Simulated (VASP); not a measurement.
A run of VASP 6.6.1:

File INCAR:

```
PREC = Accurate ; ENCUT = 600
EDIFF = 1E-6 ; ISMEAR = 0
SIGMA = 0.1 ; LREAL = False
LASPH = True ; NELM = 100
ALGO = Fast ; ISIF = 3
LWAVE = False ; LCHARG = False
GGA = PE ; IBRION = 2
NSW = 100 ; EDIFFG = -0.01
```

Contents of KPOINTS:

```
Automatic mesh
0
Gamma
  12 12 2
```

Contents of POSCAR:

```
ScAl4
1.0
    3.0155327592      0.0000000000      0.0000000000
   -1.5077663796      2.6115279754      0.0000000000
    0.0000000000      0.0000000000     23.1299457106
Sc Al
2 8
Direct
    0.3333333333      0.6666666667      0.7500000000
    0.6666666667      0.3333333333      0.2500000000
    0.3333333333      0.6666666667      0.9507462825
    0.3333333333      0.6666666667      0.1460073489
    0.3333333333      0.6666666667      0.3539926511
    0.3333333333      0.6666666667      0.5492537175
    0.6666666667      0.3333333333      0.0492537175
    0.6666666667      0.3333333333      0.4507462825
    0.6666666667      0.3333333333      0.6460073489
    0.6666666667      0.3333333333      0.8539926511
```

Potentials or basis: VASP PAW PBE potentials, release 64 (Sc_sv, Al).

The run is started by

```console
$ cat potpaw_PBE.64/Sc_sv/POTCAR potpaw_PBE.64/Al/POTCAR > POTCAR
$ mpirun -np 1 vasp_std > vasp.out
```

Hardware: 1 thread of Intel(R) Xeon(R) 6975P-C (Granite Rapids), on a shared host.

Problem. How long does it take, and how much memory?

Solution. It took 15 min on 1 thread of Intel(R) Xeon(R) 6975P-C (Granite Rapids) (shared host), peak memory 0.5 GiB. Counts: scf iterations 130, k points 38, ion steps 8.
